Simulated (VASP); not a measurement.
Crystal: CsBr.

```
Cs Br
1.0
     0.00000    4.09177    4.09177
     4.09177    0.00000    4.09177
     4.09177    4.09177    0.00000
Cs Br
1 1
Direct
  0.00000 0.00000 0.00000
  0.25000 0.25000 0.25000
```

Base run:

* Program: VASP 6.6.1
* Functional: r2SCAN
* Dispersion: rVV10
* Potentials or basis: VASP PAW PBE potentials, release 64 (Cs_sv, Br)
* Cutoff: 550 eV
* k mesh: 4 × 4 × 4
* Occupations: gaussian, width 0.01 eV
* Spin: no spin polarisation

Its results: band gap on the k mesh 4.38 eV (least direct gap 4.57 eV); pressure -0.2 GPa.

Task: After a change of settings the same cell gave: band gap on the k mesh 4.04 eV (least direct gap 4.23 eV); pressure -0.4 GPa. Which change was it?
A. functional from r2SCAN to PBEsol; dispersion from rVV10 to none; cutoff from 550 eV to 500 eV
B. dispersion from rVV10 to none
C. dispersion from rVV10 to none; occupations from gaussian, width 0.01 eV to methfessel-paxton, width 0.5 eV

Result: A.

Caveats: the structure was generated, so it needn't be the stable form of CsBr; the PAW data sets were made with another functional, which shifts forces and pressure a little; spin-orbit coupling is left out, which moves the levels of the heavy elements.

Cost: 4 timed runs behind this (inputs of 2 atoms) took 18 s to 4.4 min of wall time each, on one MPI rank of Intel Xeon Platinum 8375C (Ice Lake). Among them: PBEsol single point, 18 s; r2SCAN single point (2 runs), 98 s to 1.7 min each. The times give a sense of scale, and aren't a controlled comparison. The hosts were shared with other jobs, which can slow a run.
